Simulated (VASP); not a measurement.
# Ti in VASP: single point with PBE+D3(BJ)

Aim: the single point of Ti with PBE+D3(BJ).

All numbers are computed with VASP 6.6.1; they aren't measurements. Logs are shortened: lines on timing, memory, paths and dates and some standing lists are left out, and cuts for length are marked.

## (1) The cell of the first run

The cell holds a slab with vacuum, 27 atoms: a = 8.850 Å, b = 8.850 Å, c = 17.685 Å, α = 90.00°, β = 90.00°, γ = 60.00°.

## (2) Single point, PBE+D3(BJ)

Input file INCAR:

```
SYSTEM = Ti
PREC = Accurate ; ENCUT = 520
EDIFF = 1E-7 ; ISMEAR = -1
SIGMA = 0.1 ; LREAL = Auto
LASPH = .TRUE. ; NELM = 80
ALGO = Normal ; ISIF = 2
LWAVE = .FALSE. ; LCHARG = .FALSE.
GGA = PE ; IVDW = 12
NBANDS = 181
```

Input file KPOINTS:

```
regular mesh
0
G
  2 2 1
  0 0 0
```

Input file POSCAR:

```
Ti
1.0
    8.8500001019      0.0000000000      0.0000000000
    4.4250000510      7.6643249117      0.0000000000
    0.0000000000      0.0000000000     17.6846000000
Ti
27
Direct
    0.0000000000      0.0000000000      0.0565463833
    0.3333333333      0.0000000000      0.0565463833
    0.6666666667      0.0000000000      0.0565463833
    0.0000000000      0.3333333333      0.0565463833
    0.3333333333      0.3333333333      0.0565463833
    0.6666666667      0.3333333333      0.0565463833
    0.0000000000      0.6666666667      0.0565463833
    0.3333333333      0.6666666667      0.0565463833
    0.6666666667      0.6666666667      0.0565463833
   -0.1111111111      0.2222222222      0.1807677024
    0.2222222222      0.2222222222      0.1807677024
    0.5555555556      0.2222222222      0.1807677024
   -0.1111111111      0.5555555556      0.1807677024
    0.2222222222      0.5555555556      0.1807677024
    0.5555555556      0.5555555556      0.1807677024
   -0.1111111111      0.8888888889      0.1807677024
    0.2222222222      0.8888888889      0.1807677024
    0.5555555556      0.8888888889      0.1807677024
    0.0000000000      0.0000000000      0.3038464970
    0.3333333333      0.0000000000      0.3038464970
    0.6666666667      0.0000000000      0.3038464970
    0.0000000000      0.3333333333      0.3038464970
    0.3333333333      0.3333333333      0.3038464970
    0.6666666667      0.3333333333      0.3038464970
    0.0000000000      0.6666666667      0.3038464970
    0.3333333333      0.6666666667      0.3038464970
    0.6666666667      0.6666666667      0.3038464970
```

Potentials or basis: VASP PAW PBE potentials, release 64 (Ti_sv).

Run with:

```sh
cat potpaw_PBE.64/Ti_sv/POTCAR > POTCAR
mpirun -np 2 vasp_std > vasp.out
```

OUTCAR:

```text
SYSTEM = Ti
   PREC = Accurate
   ENCUT = 520
   EDIFF = 1E-7
   ISMEAR = -1
   LREAL = Auto
   LASPH = .TRUE.
   NELM = 80
   ISIF = 2
   GGA = PE
   IVDW = 12
 IVDW          = 12

 ion  position               nearest neighbor table
   1  0.000  0.000  0.057-  10 2.78  17 2.78  16 2.78
   2  0.333  0.000  0.057-  11 2.78  17 2.78  18 2.78
   3  0.667  0.000  0.057-  12 2.78  16 2.78  18 2.78
   4  0.000  0.333  0.057-  11 2.78  10 2.78  13 2.78
   5  0.333  0.333  0.057-  11 2.78  14 2.78  12 2.78
   6  0.667  0.333  0.057-  10 2.78  12 2.78  15 2.78
   7  0.000  0.667  0.057-  16 2.78  14 2.78  13 2.78
   8  0.333  0.667  0.057-  17 2.78  14 2.78  15 2.78
   9  0.667  0.667  0.057-  18 2.78  13 2.78  15 2.78
  10  0.889  0.222  0.181-  19 2.76  24 2.76  22 2.76   1 2.78   6 2.78   4 2.78
  11  0.222  0.222  0.181-  20 2.76  22 2.76  23 2.76   2 2.78   4 2.78   5 2.78
  12  0.556  0.222  0.181-  21 2.76  24 2.76  23 2.76   3 2.78   6 2.78   5 2.78
  13  0.889  0.556  0.181-  27 2.76  25 2.76  22 2.76   9 2.78   7 2.78   4 2.78
  14  0.222  0.556  0.181-  25 2.76  26 2.76  23 2.76   7 2.78   8 2.78   5 2.78
  15  0.556  0.556  0.181-  27 2.76  24 2.76  26 2.76   9 2.78   6 2.78   8 2.78
  16  0.889  0.889  0.181-  25 2.76  21 2.76  19 2.76   7 2.78   3 2.78   1 2.78
  17  0.222  0.889  0.181-  26 2.76  19 2.76  20 2.76   8 2.78   1 2.78   2 2.78
  18  0.556  0.889  0.181-  27 2.76  21 2.76  20 2.76   9 2.78   3 2.78   2 2.78
  19  0.000  0.000  0.304-  10 2.76  17 2.76  16 2.76
  20  0.333  0.000  0.304-  11 2.76  17 2.76  18 2.76
  21  0.667  0.000  0.304-  12 2.76  16 2.76  18 2.76
  22  0.000  0.333  0.304-  11 2.76  10 2.76  13 2.76
  23  0.333  0.333  0.304-  11 2.76  14 2.76  12 2.76
  24  0.667  0.333  0.304-  10 2.76  12 2.76  15 2.76
  25  0.000  0.667  0.304-  16 2.76  14 2.76  13 2.76
  26  0.333  0.667  0.304-  17 2.76  14 2.76  15 2.76
  27  0.667  0.667  0.304-  18 2.76  13 2.76  15 2.76

  LATTYP: Found a hexagonal cell.
 ALAT       =     8.8500001019
 C/A-ratio  =     1.9982598640

  Lattice vectors:

 A1 = (  -4.4250000510,  -7.6643249117,   0.0000000000)
 A2 = (   8.8500001019,   0.0000000000,   0.0000000000)
 A3 = (   0.0000000000,   0.0000000000,  17.6846000000)

Analysis of symmetry for initial positions (statically):
=====================================================================
 Subroutine PRICEL returns following result:

  LATTYP: Found a hexagonal cell.
 ALAT       =     2.9500000337
 C/A-ratio  =     5.9947795926

  Lattice vectors:

 A1 = (  -1.4750000169,  -2.5547749703,   0.0000000000)
 A2 = (   2.9500000337,   0.0000000000,   0.0000000000)
 A3 = (   0.0000000000,   0.0000000000,  17.6846000000)

   9 primitive cells build up your supercell.

 Routine SETGRP: Setting up the symmetry group for a
 hexagonal supercell.

 Subroutine GETGRP returns: Found  6 space group operations
 (whereof  6 operations were pure point group operations)
 out of a pool of 24 trial point group operations.

The static configuration has the point symmetry C_3v.

Analysis of symmetry for dynamics (positions and initial velocities):
=====================================================================
 Subroutine PRICEL returns following result:

  LATTYP: Found a hexagonal cell.
 ALAT       =     2.9500000337
 C/A-ratio  =     5.9947795926

  Lattice vectors:

 A1 = (  -1.4750000169,  -2.5547749703,   0.0000000000)
 A2 = (   2.9500000337,   0.0000000000,   0.0000000000)
 A3 = (   0.0000000000,   0.0000000000,  17.6846000000)

   9 primitive cells build up your supercell.

 Routine SETGRP: Setting up the symmetry group for a
 hexagonal supercell.

 Subroutine GETGRP returns: Found  6 space group operations
 (whereof  6 operations were pure point group operations)
 out of a pool of 24 trial point group operations.

The dynamic configuration has the point symmetry C_3v.

 Subroutine INISYM returns: Found  6 space group operations
 (whereof  6 operations are pure point group operations),
 and found     9 'primitive' translations

----------------------------------------------------------------------------------------

                                     Primitive cell

  volume of cell :     133.2815

  direct lattice vectors                    reciprocal lattice vectors
    -1.475000017 -2.554774970  0.000000000     0.000000000 -0.391423907  0.000000000
     2.950000034  0.000000000  0.000000000     0.338983047 -0.195711953  0.000000000
     0.000000000  0.000000000 17.684600000     0.000000000  0.000000000  0.056546374

  length of vectors
     2.950000034  2.950000034 17.684600000     0.391423907  0.391423907  0.056546374

  position of ions in fractional coordinates (direct lattice)
     0.000000000  0.000000000  0.056546383
     0.333333333  0.666666667  0.180767702
     0.000000000  0.000000000  0.303846497

  ion indices of the primitive-cell ions
   primitive index   ion index
                 1           1
                 2          16
                 3          19

----------------------------------------------------------------------------------------

 KPOINTS: regular mesh

Automatic generation of k-mesh.
 Grid dimensions read from file:
 generate k-points for:    2    2    1

 Generating k-lattice:

  Cartesian coordinates                     Fractional coordinates (reciprocal lattice)
     0.056497174 -0.032618659  0.000000000     0.500000000  0.000000000  0.000000000
     0.000000000  0.065237318  0.000000000     0.000000000  0.500000000  0.000000000
     0.000000000  0.000000000  0.056546374     0.000000000  0.000000000  1.000000000

  Length of vectors
     0.065237318  0.065237318  0.056546374

  Shift w.r.t. Gamma in fractional coordinates (k-lattice)
     0.000000000  0.000000000  0.000000000

 Subroutine IBZKPT returns following result:
 ===========================================

 Found      2 irreducible k-points:

 Following reciprocal coordinates:
            Coordinates               Weight
  0.000000  0.000000  0.000000      1.000000
  0.500000  0.000000  0.000000      3.000000
   k-points           NKPTS =      2   k-points in BZ     NKDIM =      2   number of bands    NBANDS=    182
   number of dos      NEDOS =    301   number of ions     NIONS =     27
   total plane-waves  NPLWV = 686000
   dimension x,y,z NGX =    70 NGY =   70 NGZ =  140
   dimension x,y,z NGXF=   140 NGYF=  140 NGZF=  280
   ions per type =              27
   NGX,Y,Z   is equivalent  to a cutoff of  13.15, 13.15, 13.16 a.u.
   NGXF,Y,Z  is equivalent  to a cutoff of  26.30, 26.30, 26.32 a.u.
 SYSTEM =  Ti
   PREC   = accura    normal or accurate (medium, high low for compatibility)
   ISTART =      0    job   : 0-new  1-cont  2-samecut
   ICHARG =      2    charge: 1-file 2-atom 10-const
   ISPIN  =      1    spin polarized calculation?
   LNONCOLLINEAR =      F non collinear calculations
   LSORBIT =      F    spin-orbit coupling
   LASPH  =      T    aspherical Exc in radial PAW
   ENCUT  =  520.0 eV  38.22 Ry    6.18 a.u.  16.46 16.46 32.88*2*pi/ulx,y,z
   NELM   =     80;   NELMIN=  2; NELMDL= -5     # of ELM steps
   EDIFF  = 0.1E-06   stopping-criterion for ELM
   LREAL  =      T    real-space projection
   EDIFFG = 0.1E-05   stopping-criterion for IOM
   NSW    =      0    number of steps for IOM
   IBRION =     -1    ionic relax: 0-MD 1-quasi-New 2-CG
   NFREE  =      0    steps in history (QN), initial steepest desc. (CG)
   ISIF   =      2    stress and relaxation
   ISYM   =      2    0-nonsym 1-usesym 2-fastsym
   POTIM  = 0.5000    time-step for ionic-motion
   TEBEG  =    0.0;   TEEND  =   0.0 temperature during run
   PSTRESS=    0.0 pullay stress
   NELECT =     324.0000    total number of electrons
   NUPDOWN=      -1.0000    fix difference up-down
   EMIN   =  10.00;   EMAX   =-10.00  energy-range for DOS
   EFERMI =   0.00;   METHOD = LEGACY
   ISMEAR =    -1;   SIGMA  =   0.10  broadening in eV -4-tet -1-fermi 0-gaus
   EFERMI_NEDOS =   21; number of points for ismear=-14 and -15
   IALGO  =     38    algorithm
   IMIX   =      4    mixing-type and parameters
     AMIX     =   0.40;   BMIX     =  1.00
     AMIX_MAG =   1.60;   BMIX_MAG =  1.00
  volume/ion in A,a.u.               =      44.43       299.81
  Fermi-wavevector in a.u.,A,eV,Ry     =   1.058244  1.999791 15.236889  1.119880
  Thomas-Fermi vector in A             =   2.193546
   LORBIT       =      0    0 simple, 1 ext, 2 COOP (PROOUT), +10 PAW based schemes
   GGA     = PE    functional components
   LHFCALC =     F    Hartree Fock is set to
   AEXX    =    0.0000 exact exchange contribution
   IVDW    =    12    specifies the selected vdW correction
   LEPSILON=     F    determine dielectric tensor
   LRPA    =     F    only Hartree local field effects (RPA)
 non-spin polarized calculation
  energy-cutoff  :      520.00
  volume of cell :     1199.53
 maximum number of plane-waves:     32441
 NGX is ok and might be reduce to    70

 number of electron     324.0000006 magnetization

 Free energy of the ion-electron system (eV)
  ---------------------------------------------------
  ext. energy  EPLUGINS =         0.00000000
  ---------------------------------------------------
  free energy    TOTEN  =      -195.36043326 eV

  energy without entropy =     -193.37149043  energy(sigma->0) =     -194.36596185

 E-fermi :   0.7791     XC(G=0):  -5.5813

 val. band max:        0.7409636333   @ k =   0.0000   0.0000   0.0000
 cond. band min:       0.8118202298   @ k =   0.0000   0.0000   0.0000
 fundamental gap:      0.0708565965
 Fermi energy:         0.7790866780

 k-point     1 :       0.0000    0.0000    0.0000
  band No.  band energies     occupation
      1     -56.1070      2.00000
      2     -56.0887      2.00000
      3     -56.0475      2.00000
      4     -56.0475      2.00000
      5     -56.0475      2.00000
      6     -56.0475      2.00000
[... 166 lines left out ...]
    173       1.0043      0.19040
    174       1.1651      0.04127

 k-point     2 :       0.5000    0.0000    0.0000
  band No.  band energies     occupation
      1     -56.0871      2.00000
      2     -56.0871      2.00000
      3     -56.0714      2.00000
      4     -56.0714      2.00000
      5     -56.0573      2.00000
      6     -56.0573      2.00000
[... 166 lines left out ...]
    173       1.2212      0.02375
    174       1.2212      0.02375
 [bands above 174 left out]

------------------------ aborting loop because EDIFF is reached ----------------------------------------

 Edisp (eV)  -11.01370

 E8    (eV) :    -5.4610

  FORCE on cell =-STRESS in cart. coord.  units (eV):
  Direction    XX          YY          ZZ          XY          YZ          ZX
  --------------------------------------------------------------------------------------
  -------------------------------------------------------------------------------------
  Total     -20.18594   -20.18594     0.18798    -0.00000     0.00000     0.00000
  in kB     -26.96169   -26.96169     0.25107    -0.00000     0.00000     0.00000
  external pressure =      -17.89 kB  Pullay stress =        0.00 kB

 VOLUME and BASIS-vectors are now :
 -----------------------------------------------------------------------------
  energy-cutoff  :      520.00
  volume of cell :     1199.53
      direct lattice vectors                 reciprocal lattice vectors
     8.850000102  0.000000000  0.000000000     0.112994349 -0.065237318  0.000000000
     4.425000051  7.664324912  0.000000000     0.000000000  0.130474636  0.000000000
     0.000000000  0.000000000 17.684600000     0.000000000  0.000000000  0.056546374

 POSITION                                       TOTAL-FORCE (eV/Angst)
 -----------------------------------------------------------------------------------
      0.00000      0.00000      1.00000        -0.000000     -0.000000      0.008149
      2.95000      0.00000      1.00000        -0.000000      0.000000      0.008149
      5.90000      0.00000      1.00000        -0.000000     -0.000000      0.008149
      1.47500      2.55477      1.00000         0.000000      0.000000      0.008149
      4.42500      2.55477      1.00000        -0.000000      0.000000      0.008149
      7.37500      2.55477      1.00000         0.000000     -0.000000      0.008149
[... 19 lines left out ...]
      5.90000      5.10955      5.37340         0.000000      0.000000      0.041636
      8.85000      5.10955      5.37340        -0.000000     -0.000000      0.041636
 -----------------------------------------------------------------------------------
    total drift:                               -0.000003     -0.000002     -0.119218

  FREE ENERGIE OF THE ION-ELECTRON SYSTEM (eV)
  ---------------------------------------------------
  free  energy   TOTEN  =      -206.3741375050 eV

  energy  without entropy=     -204.3851946725  energy(sigma->0) =     -205.37966609
```

Wall time 27 min (2 MPI ranks of Intel Xeon Platinum 8488C (Sapphire Rapids), shared host); peak memory 0.74 GiB.

What came out:

| Property | Result |
| --- | --- |
| Free energy | -206.3741 eV |
| Largest force | 0.050 eV/Å |
| Band gap on the k mesh | zero (bands 162 and 163 overlap by 0.06 eV) |
| Dispersion energy per atom | -0.408 eV |

Forces on the atoms (eV/Å):
```
Ti   0.000  0.000  0.008
Ti   0.000  0.000  0.008
Ti   0.000  0.000  0.008
Ti   0.000  0.000  0.008
Ti   0.000  0.000  0.008
Ti   0.000  0.000  0.008
Ti   0.000  0.000  0.008
Ti   0.000  0.000  0.008
Ti   0.000  0.000  0.008
Ti   0.000  0.000 -0.050
Ti   0.000  0.000 -0.050
Ti   0.000  0.000 -0.050
Ti   0.000  0.000 -0.050
Ti   0.000  0.000 -0.050
Ti   0.000  0.000 -0.050
Ti   0.000  0.000 -0.050
Ti   0.000  0.000 -0.050
Ti   0.000  0.000 -0.050
Ti   0.000  0.000  0.042
Ti   0.000  0.000  0.042
Ti   0.000  0.000  0.042
Ti   0.000  0.000  0.042
Ti   0.000  0.000  0.042
Ti   0.000  0.000  0.042
Ti   0.000  0.000  0.042
Ti   0.000  0.000  0.042
Ti   0.000  0.000  0.042
```

Levels at points of the mesh, in eV from the Fermi level:
| k point | band 157 | band 158 | band 159 | band 160 | band 161 | band 162 | band 163 | band 164 | band 165 | band 166 |
| --- | --- | --- | --- | --- | --- | --- | --- | --- | --- | --- |
| (0.00, 0.00, 0.00) | -0.04 | -0.04 | -0.04 | -0.04 | -0.04 | 0.03 | 0.03 | 0.03 | 0.03 | 0.03 |
| (0.50, 0.00, 0.00) | -0.21 | -0.21 | -0.21 | -0.16 | -0.16 | 0.10 | 0.10 | 0.10 | 0.10 | 0.10 |

Caveat: the k points lie up to 0.41 Å⁻¹ apart; there is no dipole correction, which matters where the two faces differ.

The gap in the log of VASP goes by the Fermi energy; the results here count the filled bands.